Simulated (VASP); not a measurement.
The system is LiFeP.

```xyz
6
Lattice="3.6340 0.0000 0.0000 0.0000 3.6340 0.0000 0.0000 0.0000 5.7219" Properties=species:S:1:pos:R:3 pbc="T T T"
Li    1.8170    0.0000    3.7385
Li    0.0000    1.8170    1.9834
Fe    0.0000    0.0000    0.0000
Fe    1.8170    1.8170    0.0000
P     1.8170    0.0000    1.2332
P     0.0000    1.8170    4.4888
```

- Program: VASP 6.6.1
- Task: relaxation of cell and atoms
- Functional: LDA
- Potentials or basis: VASP PAW LDA potentials, release 64 (Li_sv, Fe, P)
- Cutoff: 600 eV
- k mesh: 10 × 10 × 6
- Occupations: gaussian, width 0.1 eV
- Spin: no spin polarisation

At the start: pressure -3.2 GPa; volume 12.59 Å³/atom.

Problem. How do energy, volume and symmetry change on relaxing?

Solution. Over 10 steps the energy falls by 5.4 meV/atom and the volume is 12.50 Å³/atom (-0.7 %); space group P4/nmm (No. 129, to 0.1 Å) before and after.

The path:
```tsv
step	energy change (eV)	largest force (eV/Å)	pressure (GPa)	volume (Å³)
1	0.0000	0.6503	-3.21	75.56
2	-0.0076	0.3199	4.04	72.83
3	-0.0275	0.1416	0.54	74.07
4	-0.0303	0.0888	0.36	74.40
5	-0.0317	0.0542	-0.19	75.36
6	-0.0323	0.0093	-0.04	75.03
7	-0.0323	0.0105	0.00	74.99
8	-0.0323	0.0101	-0.01	75.01
9	-0.0323	0.0071	0.01	75.00
10	-0.0323	0.0033	0.02	75.00
```

Final structure:
```xyz
6
Lattice="3.6159 0.0000 0.0000 0.0000 3.6159 0.0000 0.0000 0.0000 5.7359" Properties=species:S:1:pos:R:3 pbc="T T T"
Li    1.8080    0.0000    3.7574
Li    3.6159    1.8080    1.9786
Fe    0.0000    0.0000    0.0000
Fe    1.8080    1.8080    0.0000
P     1.8080    0.0000    1.1993
P     0.0000    1.8080    4.5366
```

Caveat: the cutoff is under 1.25 times the usual one of these potentials, so pressure, stress and relaxed cells hold a basis-set (Pulay) error; the run has no spin polarisation.

Run time: the LDA cell relaxation behind this (6 atoms in its input) took 11 min of wall time on one MPI rank of Intel Xeon Platinum 8559C (Emerald Rapids). Command: `mpirun -np 1 vasp_std > vasp.out`. The host was shared with other jobs.
